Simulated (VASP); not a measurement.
# SiO2 (P3_121) in VASP: relaxation of cell and atoms with PBEsol

Aim: the relaxation of cell and atoms of SiO2 with PBEsol.

Everything below comes from runs of VASP 6.6.1. Logs are shortened: lines on timing, memory, paths and dates and some standing lists are left out, and cuts for length are marked.

## Step 1: The cell of the first run

The structure is trigonal, space group P3_121 (No. 152). Conventional cell: a = 4.916 Å, b = 4.916 Å, c = 5.409 Å, α = 90.00°, β = 90.00°, γ = 120.00°. Si (site symmetry 2) has 4 O at 1.61 Å within 2.1 Å. Within 2.1 Å of O (site symmetry 1) lie 2 Si at 1.61 Å.

## Step 2: Relaxation of cell and atoms, PBEsol, target pressure 6.14 GPa, at which the enthalpy is minimised

Contents of INCAR:

```
SYSTEM = SiO2
PREC = Accurate
ENCUT = 600
EDIFF = 1E-7
ISMEAR = 0
SIGMA = 0.1
LREAL = .False.
LASPH = .True.
NELM = 120
ALGO = Normal
ISIF = 3
LWAVE = .False.
LCHARG = .False.
GGA = PS
IBRION = 2
NSW = 80
EDIFFG = -0.05
PSTRESS = 61.4
GGA_COMPAT = .False.
NELMIN = 4
```

Contents of KPOINTS:

```
regular mesh
0
Gamma
  6 6 4
  0 0 0
```

Contents of POSCAR:

```
SiO2
1.0
    4.9158000000      0.0000000000      0.0000000000
   -2.4579000000      4.2572076799      0.0000000000
    0.0000000000      0.0000000000      5.4091000000
Si O
3 6
Direct
    0.5303000000      0.0000000000      0.3333333333
    0.0000000000      0.5303000000      0.6666666667
    0.4697000000      0.4697000000      0.0000000000
    0.1462000000      0.4142000000      0.8810000000
    0.5858000000      0.7320000000      0.2143333333
    0.2680000000      0.8538000000      0.5476666667
    0.4142000000      0.1462000000      0.1190000000
    0.7320000000      0.5858000000      0.7856666667
    0.8538000000      0.2680000000      0.4523333333
```

Potentials or basis: VASP PAW PBE potentials, release 64 (Si, O).

The run is started by

```bash
> cat potpaw_PBE.64/Si/POTCAR potpaw_PBE.64/O/POTCAR > POTCAR
> mpirun -np 1 vasp_std > vasp.out
```

OUTCAR:

```text
SYSTEM = SiO2
   PREC = Accurate
   ENCUT = 600
   EDIFF = 1E-7
   ISMEAR = 0
   LREAL = .False.
   LASPH = .True.
   NELM = 120
   ISIF = 3
   GGA = PS
   IBRION = 2
   NSW = 80
   EDIFFG = -0.05
   PSTRESS = 61.4
   NELMIN = 4

 ion  position               nearest neighbor table
   1  0.530  0.000  0.333-   5 1.61   9 1.61   7 1.61   6 1.61   3 3.06   3 3.06   2 3.06   2 3.06

   2  0.000  0.530  0.667-   6 1.61   8 1.61   4 1.61   9 1.61   3 3.06   3 3.06   1 3.06   1 3.06

   3  0.470  0.470  0.000-   7 1.61   4 1.61   5 1.61   8 1.61   1 3.06   1 3.06   2 3.06   2 3.06

   4  0.146  0.414  0.881-   3 1.61   2 1.61
   5  0.586  0.732  0.214-   1 1.61   3 1.61
   6  0.268  0.854  0.548-   2 1.61   1 1.61
   7  0.414  0.146  0.119-   3 1.61   1 1.61
   8  0.732  0.586  0.786-   2 1.61   3 1.61
   9  0.854  0.268  0.452-   1 1.61   2 1.61

  LATTYP: Found a hexagonal cell.
 ALAT       =     4.9158000000
 C/A-ratio  =     1.1003498922

  Lattice vectors:

 A1 = (   4.9158000000,   0.0000000000,   0.0000000000)
 A2 = (  -2.4579000000,   4.2572076799,   0.0000000000)
 A3 = (   0.0000000000,   0.0000000000,   5.4091000000)

Analysis of symmetry for initial positions (statically):
=====================================================================
 Subroutine PRICEL returns:
 Original cell was already a primitive cell.

 Routine SETGRP: Setting up the symmetry group for a
 hexagonal supercell.

 Subroutine GETGRP returns: Found  6 space group operations
 (whereof  2 operations were pure point group operations)
 out of a pool of 24 trial point group operations.

The static configuration has the point symmetry C_2 .
 The point group associated with its full space group is D_3 .

Analysis of symmetry for dynamics (positions and initial velocities):
=====================================================================
 Subroutine PRICEL returns:
 Original cell was already a primitive cell.

 Routine SETGRP: Setting up the symmetry group for a
 hexagonal supercell.

 Subroutine GETGRP returns: Found  6 space group operations
 (whereof  2 operations were pure point group operations)
 out of a pool of 24 trial point group operations.

The dynamic configuration has the point symmetry C_2 .
 The point group associated with its full space group is D_3 .

 Subroutine INISYM returns: Found  6 space group operations
 (whereof  2 operations are pure point group operations),
 and found     1 'primitive' translations

----------------------------------------------------------------------------------------

                                     Primitive cell

  volume of cell :     113.1994

  direct lattice vectors                    reciprocal lattice vectors
     4.915800000  0.000000000  0.000000000     0.203425689  0.117447876  0.000000000
    -2.457900000  4.257207680  0.000000000     0.000000000  0.234895752  0.000000000
     0.000000000  0.000000000  5.409100000     0.000000000  0.000000000  0.184873639

  length of vectors
     4.915800000  4.915800000  5.409100000     0.234895752  0.234895752  0.184873639

  position of ions in fractional coordinates (direct lattice)
     0.530300000  0.000000000  0.333333333
     1.000000000  0.530300000  0.666666667
     0.469700000  0.469700000  0.000000000
     0.146200000  0.414200000  0.881000000
     0.585800000  0.732000000  0.214333333
     0.268000000  0.853800000  0.547666667
     0.414200000  0.146200000  0.119000000
     0.732000000  0.585800000  0.785666667
     0.853800000  0.268000000  0.452333333

  ion indices of the primitive-cell ions
   primitive index   ion index
                 1           1
                 2           2
                 3           3
                 4           4
                 5           5
                 6           6
                 7           7
                 8           8
                 9           9

----------------------------------------------------------------------------------------

 KPOINTS: regular mesh

Automatic generation of k-mesh.
 Grid dimensions read from file:
 generate k-points for:    6    6    4

 Generating k-lattice:

  Cartesian coordinates                     Fractional coordinates (reciprocal lattice)
     0.033904281  0.019574646  0.000000000     0.166666667  0.000000000  0.000000000
     0.000000000  0.039149292  0.000000000     0.000000000  0.166666667  0.000000000
     0.000000000  0.000000000  0.046218410     0.000000000  0.000000000  0.250000000

  Length of vectors
     0.039149292  0.039149292  0.046218410

  Shift w.r.t. Gamma in fractional coordinates (k-lattice)
     0.000000000  0.000000000  0.000000000

 Subroutine IBZKPT returns following result:
 ===========================================

 Found     24 irreducible k-points:

 Following reciprocal coordinates:
            Coordinates               Weight
  0.000000  0.000000  0.000000      1.000000
  0.166667  0.000000  0.000000      6.000000
  0.333333 -0.000000  0.000000      6.000000
  0.500000  0.000000  0.000000      3.000000
  0.166667  0.166667  0.000000      6.000000
  0.333333  0.166667  0.000000     12.000000
[... 16 lines left out ...]
  0.333333  0.166667  0.500000     12.000000
  0.333333  0.333333  0.500000      2.000000
   k-points           NKPTS =     24   k-points in BZ     NKDIM =     24   number of bands    NBANDS=     29
   number of dos      NEDOS =    301   number of ions     NIONS =      9
   total plane-waves  NPLWV =  76800
   dimension x,y,z NGX =    40 NGY =   40 NGZ =   48
   dimension x,y,z NGXF=    80 NGYF=   80 NGZF=   96
   ions per type =               3   6
   NGX,Y,Z   is equivalent  to a cutoff of  13.53, 13.53, 14.75 a.u.
   NGXF,Y,Z  is equivalent  to a cutoff of  27.05, 27.05, 29.51 a.u.
 SYSTEM =  SiO2
   PREC   = accura    normal or accurate (medium, high low for compatibility)
   ISTART =      0    job   : 0-new  1-cont  2-samecut
   ICHARG =      2    charge: 1-file 2-atom 10-const
   ISPIN  =      1    spin polarized calculation?
   LNONCOLLINEAR =      F non collinear calculations
   LSORBIT =      F    spin-orbit coupling
   LASPH  =      T    aspherical Exc in radial PAW
   ENCUT  =  600.0 eV  44.10 Ry    6.64 a.u.   9.82  9.82 10.80*2*pi/ulx,y,z
   NELM   =    120;   NELMIN=  4; NELMDL= -5     # of ELM steps
   EDIFF  = 0.1E-06   stopping-criterion for ELM
   LREAL  =      F    real-space projection
   EDIFFG = -.5E-01   stopping-criterion for IOM
   NSW    =     80    number of steps for IOM
   IBRION =      2    ionic relax: 0-MD 1-quasi-New 2-CG
   NFREE  =      1    steps in history (QN), initial steepest desc. (CG)
   ISIF   =      3    stress and relaxation
   ISYM   =      2    0-nonsym 1-usesym 2-fastsym
   POTIM  = 0.5000    time-step for ionic-motion
   TEBEG  =    0.0;   TEEND  =   0.0 temperature during run
   PSTRESS=   61.4 pullay stress
   NELECT =      48.0000    total number of electrons
   NUPDOWN=      -1.0000    fix difference up-down
   EMIN   =  10.00;   EMAX   =-10.00  energy-range for DOS
   EFERMI =   0.00;   METHOD = LEGACY
   ISMEAR =     0;   SIGMA  =   0.10  broadening in eV -4-tet -1-fermi 0-gaus
   EFERMI_NEDOS =   21; number of points for ismear=-14 and -15
   IALGO  =     38    algorithm
   IMIX   =      4    mixing-type and parameters
     AMIX     =   0.40;   BMIX     =  1.00
     AMIX_MAG =   1.60;   BMIX_MAG =  1.00
  volume/ion in A,a.u.               =      12.58        84.88
  Fermi-wavevector in a.u.,A,eV,Ry     =   1.229912  2.324196 20.581295  1.512683
  Thomas-Fermi vector in A             =   2.364781
   LORBIT       =      0    0 simple, 1 ext, 2 COOP (PROOUT), +10 PAW based schemes
   GGA     = PS    functional components
   LHFCALC =     F    Hartree Fock is set to
   AEXX    =    0.0000 exact exchange contribution
   IVDW    =     0    specifies the selected vdW correction
   LEPSILON=     F    determine dielectric tensor
   LRPA    =     F    only Hartree local field effects (RPA)
 conjugate gradient relaxation of ions
 non-spin polarized calculation
 Gauss-broadening in eV      SIGMA  =   0.10
  energy-cutoff  :      600.00
  volume of cell :      113.20
 maximum number of plane-waves:      3799
 NGX is ok and might be reduce to    40
   NGX = 19   NGY = 19   NGZ = 21

--------------------------------------- Ionic step        1  -------------------------------------------

 number of electron      48.0000008 magnetization

 Free energy of the ion-electron system (eV)
  ---------------------------------------------------
  ext. energy  EPLUGINS =         0.00000000
  ---------------------------------------------------
  free energy    TOTEN  =       -73.98570218 eV

  energy without entropy =      -73.98570218  energy(sigma->0) =      -73.98570218

------------------------ aborting loop because EDIFF is reached ----------------------------------------

  FORCE on cell =-STRESS in cart. coord.  units (eV):
  Direction    XX          YY          ZZ          XY          YZ          ZX
  --------------------------------------------------------------------------------------
  -------------------------------------------------------------------------------------
  Total        3.2433588      3.2433588      3.2557682      0.0000000     -0.0000000      0.0000000
  in kB       45.9051622     45.9051622     46.0807990      0.0000000     -0.0000000      0.0000000
  external PRESSURE =     -15.4362922 kB  Pullay stress =      61.4000000 kB
[... 118 lines left out ...]
  energy  without entropy=      -73.8835378800  energy(sigma->0) =      -73.88353788

  enthalpy is  TOTEN    =       -69.6914001012 eV   P V=        4.1921377788

 E-fermi :   2.0867     XC(G=0):  -9.8658

 val. band max:        1.5656225425   @ k =   0.3333   0.3333   0.0000
 cond. band min:       7.5041916080   @ k =   0.0000   0.0000   0.0000
 fundamental gap:      5.9385690655
 Fermi energy:         2.0867235361

 k-point     1 :       0.0000    0.0000    0.0000
  band No.  band energies     occupation
      1     -17.8600      2.00000
      2     -16.2352      2.00000
      3     -16.2352      2.00000
      4     -15.5900      2.00000
      5     -15.5900      2.00000
      6     -15.4497      2.00000
[... 757 lines left out ...]
     28      11.6058      0.00000
     29      11.6724      0.00000

[... ionic steps 4 to 24 ...]

--------------------------------------- Ionic step       25  -------------------------------------------

 number of electron      48.0000016 magnetization

------------------------ aborting loop because EDIFF is reached ----------------------------------------
[... 85 lines left out ...]
--------------------------------------- Ionic step       27  -------------------------------------------

 number of electron      48.0000017 magnetization

 Free energy of the ion-electron system (eV)
  ---------------------------------------------------
  ext. energy  EPLUGINS =         0.00000000
  ---------------------------------------------------
  free energy    TOTEN  =       -73.78020605 eV

  energy without entropy =      -73.78020605  energy(sigma->0) =      -73.78020605

 E-fermi :   2.5036     XC(G=0): -10.1775

 val. band max:        2.0106838302   @ k =   0.3333   0.3333   0.0000
 cond. band min:       8.1005291957   @ k =   0.0000   0.0000   0.0000
 fundamental gap:      6.0898453654
 Fermi energy:         2.5036417933

 k-point     1 :       0.0000    0.0000    0.0000
  band No.  band energies     occupation
      1     -17.4818      2.00000
      2     -15.7895      2.00000
      3     -15.7895      2.00000
      4     -15.0972      2.00000
      5     -15.0972      2.00000
      6     -14.9389      2.00000
[... 797 lines left out ...]
  energy  without entropy=      -73.7802060467  energy(sigma->0) =      -73.78020605

  enthalpy is  TOTEN    =       -69.9176283435 eV   P V=        3.8625777031

 reached required accuracy - stopping structural energy minimisation
```

It took 38 min on 1 thread of Oxide Virtual Turin-like, shared host; peak memory 0.28 GiB.

What came out:

| Quantity | Value |
| --- | --- |
| Free energy | -73.7802 eV |
| Relaxed volume | 11.20 Å³/atom |
| Relaxed cell | a = 4.693 Å, b = 4.693 Å, c = 5.284 Å, α = 90.00°, β = 90.00°, γ = 120.00° |
| Space group after relaxing (to 0.1 Å) | P3_121 (No. 152) |
| Energy change on relaxing (the run minimises the enthalpy) | +22.8 meV/atom |
| Ionic steps | 27 |
| Pressure after relaxing | 6.0 GPa |
| Largest force after relaxing | 0.018 eV/Å |
| Band gap on the k mesh | 6.09 eV (least direct gap 6.24 eV) |

Forces on the atoms (eV/Å):
```
Si   0.015  0.000  0.000
Si  -0.008  0.013  0.000
Si  -0.008 -0.013  0.000
O    0.005  0.015 -0.008
O   -0.016 -0.003 -0.008
O    0.011 -0.012 -0.008
O    0.011  0.012  0.008
O    0.005 -0.015  0.008
O   -0.016  0.003  0.008
```

Step by step:
```tsv
step	energy change (eV)	largest force (eV/Å)	pressure (GPa)	volume (Å³)
1	0.0000	0.3013	4.60	113.20
2	0.0420	0.3595	6.86	111.23
3	0.1022	0.4263	9.09	109.39
4	0.0954	0.3817	8.68	109.20
5	0.0860	0.2818	7.45	108.64
6	0.1194	0.4076	4.86	107.53
7	0.0983	0.3101	5.86	107.95
8	0.0964	0.2829	5.77	107.74
9	0.0933	0.3340	5.48	107.12
10	0.0991	0.5107	4.80	105.87
11	0.1654	0.7776	3.06	103.40
12	0.1668	0.7375	3.07	103.24
13	0.1727	0.6296	3.12	102.78
14	0.1916	0.4724	3.23	101.85
15	0.2597	0.2513	3.45	100.01
16	0.2226	0.3254	3.35	100.87
17	0.2208	0.2814	3.83	100.79
18	0.2205	0.1525	5.26	100.54
19	0.2430	0.1746	8.23	100.06
20	0.2252	0.0802	6.35	100.37
21	0.2241	0.0747	6.33	100.39
22	0.2208	0.0616	6.26	100.45
23	0.2147	0.0708	6.14	100.58
24	0.2044	0.1203	5.88	100.84
25	0.2082	0.0919	5.98	100.74
26	0.2072	0.0635	6.00	100.76
27	0.2055	0.0183	6.03	100.79
```

Final structure:
```yaml
crystal:
  lattice:
    - [4.69317, 0.00000, 0.00000]
    - [-2.34659, 4.06440, 0.00000]
    - [0.00000, 0.00000, 5.28392]
  atoms:
    - { symbol: Si, position: [0.54952, 0.00000, 0.33333] }
    - { symbol: Si, position: [0.00000, 0.54952, 0.66667] }
    - { symbol: Si, position: [0.45048, 0.45048, 0.00000] }
    - { symbol: O, position: [0.10124, 0.39947, 0.90433] }
    - { symbol: O, position: [0.60053, 0.70177, 0.23766] }
    - { symbol: O, position: [0.29823, 0.89876, 0.57099] }
    - { symbol: O, position: [0.39947, 0.10124, 0.09567] }
    - { symbol: O, position: [0.70177, 0.60053, 0.76234] }
    - { symbol: O, position: [0.89876, 0.29823, 0.42901] }
```

Caveat: the cell is relaxed towards a set pressure, so the run minimises the enthalpy, not the energy; the PAW data sets were made with another functional, which shifts forces and pressure a little. A k mesh can miss the band edges.
